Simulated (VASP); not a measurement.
Input of a VASP 6.6.1 run:

File INCAR:

```
PREC = Accurate
ENCUT = 500
EDIFF = 1E-6
ISMEAR = 0
SIGMA = 0.2
LREAL = False
LASPH = True
NELM = 120
ALGO = Normal
ISIF = 2
LWAVE = False
LCHARG = False
GGA = PE
NBANDS = 28
GGA_COMPAT = False
```

Contents of KPOINTS:

```
regular mesh
0
Gamma
  6 6 3
```

The input POSCAR:

```
Sn2Ge
1.0
    3.5267059053      0.0000000000      0.0000000000
    0.0000000000      3.5267059053      0.0000000000
    0.0000000000      0.0000000000      6.6489269424
Sn Ge
2 1
Direct
    0.5000000000      0.5000000000      0.2593698460
    0.5000000000      0.5000000000      0.7406301540
    0.0000000000      0.0000000000      0.0000000000
```

Potentials or basis: VASP PAW PBE potentials, release 64 (Sn_d, Ge_d).

The run is started by

```console
$ cat potpaw_PBE.64/Sn_d/POTCAR potpaw_PBE.64/Ge_d/POTCAR > POTCAR
$ mpirun -np 1 vasp_std > vasp.out
```

Problem. Estimate the band gap on the k mesh.

Solution. Zero (bands 21 and 22 overlap by 2.32 eV).

Problem. Predict the largest force.

Solution. 0.030 eV/Å.

Forces on the atoms (eV/Å):
```
Sn   0.000  0.000  0.030
Sn   0.000  0.000 -0.030
Ge   0.000  0.000  0.000
```

Caveat: spin-orbit coupling is left out, which moves the levels of the heavy elements.

Run time: the PBE single point behind this (3 atoms in its input) took 32 s (wall time) on one MPI rank of Intel Xeon 8481C. The host was shared with other jobs, which can slow a run.
